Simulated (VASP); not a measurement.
Runs of VASP 6.6.1 on PbS. The structure is that of space group F-43m (No. 216), or close to it. The cells are those of the table. 

```tsv
cell	k mesh	smearing	gap on the mesh (eV)	pressure (GPa)
a = 4.761 Å, angles 60.0°, 2 atoms	8 × 8 × 8	gaussian 0.02 eV	0.84	-2.8
a = 4.761 Å, angles 60.0°, 2 atoms	6 × 6 × 6	gaussian 0.1 eV	(a)	-2.8
a = 4.546 Å, angles 60.0°, 2 atoms	8 × 8 × 8	gaussian 0.02 eV	0.48	2.3
a = 4.546 Å, angles 60.0°, 2 atoms	6 × 6 × 6	gaussian 0.1 eV	0.62	2.3
```

Alike in all rows: task single point; level PBEsol; potentials or basis VASP PAW PBE potentials, release 64 (Pb_d, S); no spin polarisation; cutoff (eV) 500.

Q: Fill in the values left out.

A: (a) 0.94.

Caveats: the PAW data sets were made with another functional, which shifts forces and pressure a little; spin-orbit coupling is left out, which moves the levels of the heavy elements.

A k mesh can miss the band edges, and the runs leave out spin-orbit coupling on Pb.

Cost: 4 timed runs behind this (PBEsol single point; inputs of 2 atoms) took 17 to 35 s of wall time each, on one MPI rank of AMD EPYC 7R13 (Zen 3). Launch command: `mpirun -np 1 vasp_std > vasp.out`. The hosts were shared, so the times are rough.
